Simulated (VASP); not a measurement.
Runs of VASP 6.6.1 on NaSrI3. The structure is that of space group Pm-3m (No. 221), or close to it. The cells are those of the table. 

```csv
level,cell,k mesh,grid for exact exchange (PRECFOCK),share of exact exchange,screening parameter,gap on the mesh (eV),pressure (GPa)
HSE06,"a = 6.494 Å, 5 atoms",2 × 2 × 2,Fast,0.25,0.2079 1/Å,3.34,-0.4
r2SCAN,"a = 6.526, b = 6.526, c = 6.368 Å, 5 atoms",4 × 4 × 4,-,-,-,3.09,-0.4
HSE06,"a = 6.526, b = 6.526, c = 6.368 Å, 5 atoms",2 × 2 × 2,Fast,0.25,0.2079 1/Å,(a),-0.3
r2SCAN,"a = 6.558, b = 6.558, c = 6.361 Å, 5 atoms",4 × 4 × 4,-,-,-,3.09,-0.5
HSE06,"a = 6.398 Å, 5 atoms",2 × 2 × 2,Fast,0.25,0.2079 1/Å,3.34,0.2
```

Alike in all rows: task single point; potentials or basis VASP PAW PBE potentials, release 64 (Na_pv, Sr_sv, I); no spin polarisation; cutoff (eV) 520; smearing gaussian 0.01 eV.

Question: Fill in the values left out.

Answer: (a) 3.33.

Caveats: some runs use coarse meshes; the PAW data sets were made with another functional, which shifts forces and pressure a little; spin-orbit coupling is left out, which moves the levels of the heavy elements.

A k mesh can miss the band edges, and the runs leave out spin-orbit coupling on I, Sr.

Wall-clock times with 5 atoms in the input: HSE06 single point (3 runs), 1.7 to 3.7 min each; r2SCAN single point (2 runs), 3.9 to 5 min each. They ran on one MPI rank of AMD EPYC 9R45 (Zen 5). Launch command: `mpirun -np 1 vasp_std > vasp.out`. The times give a sense of scale, and aren't a controlled comparison. The hosts were shared, so the times are rough.
